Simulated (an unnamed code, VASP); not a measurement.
# One calculation of CaMg3C6N6, two programs

```
Ca Mg C N
1.0
     0.00000    5.85533    5.85533
     5.85533    0.00000    5.85533
     5.85533    5.85533    0.00000
Ca Mg C N
1 3 6 6
Direct
  0.00000 0.00000 0.00000
  0.50000 0.50000 0.50000
  0.25000 0.25000 0.25000
  0.75000 0.75000 0.75000
  0.78345 0.21655 0.21655
  0.21655 0.78345 0.21655
  0.21655 0.21655 0.78345
  0.21655 0.78345 0.78345
  0.78345 0.21655 0.78345
  0.78345 0.78345 0.21655
  0.68352 0.31648 0.31648
  0.31648 0.68352 0.31648
  0.31648 0.31648 0.68352
  0.31648 0.68352 0.68352
  0.68352 0.31648 0.68352
  0.68352 0.68352 0.31648
```

Alike in both runs: task single point; functional PBE; k mesh 4 × 4 × 4; occupations gaussian, width 0.02 eV; collinear spin.

```csv
,VASP,unnamed code
version,VASP 6.6.1,unnamed code
potentials or method,"VASP PAW PBE potentials, release 64 (Ca_sv, Mg, C, N)","scalar-relativistic, plane waves, PAW"
plane-wave cutoff (eV),520,420
valence electrons in the cell,70,94
```

|  | VASP | unnamed code | unnamed code less VASP |
| --- | --- | --- | --- |
| gap on the k mesh at the Fermi level (eV) | 0.95 | 0.96 | +0.009 |
| least direct gap on the mesh (eV) | 1.13 | 1.14 | +0.007 |
| pressure (GPa) | 0.3 | 0.0 | -0.29 |
| rms of the force components (eV/Å) | 0.208 | 0.000 | -0.2080 |
| net moment per atom (μB) | 0.13 | 0.12 | 0.000 |
| size of the moment on the site where the two differ most (μB) | 0.23 | 0.77 | +0.534 |

Site moments also hang on the region over which each program counts them. Atom by atom the forces differ by 0.208 eV/Å (rms over components). VASP's potentials hold 70 valence electrons a cell and the unnamed code's 94, so a difference there can come from the potentials and not from the codes.

Noted on VASP's run: the standard files for N, O and F lose accuracy on very short bonds.

How long it took:

|  | VASP | unnamed code |
| --- | --- | --- |
| wall time | not given | 199 s |
| run on | 1 core | 1 thread |
| processor | Intel Xeon 8259CL | Intel Xeon Platinum 8259CL (Skylake/Cascade Lake) |
| launch command | `mpirun -np 1 vasp_std > vasp.out` | `dft run input.yaml --threads 1 --pin off --max-ram 2560MiB --backend cpu --events-out ev --progress --plain --runs-dir out` |

Each run was timed once on a shared host, so it is rough. A run may also have computed things that aren't shown. The unnamed code was a development build.
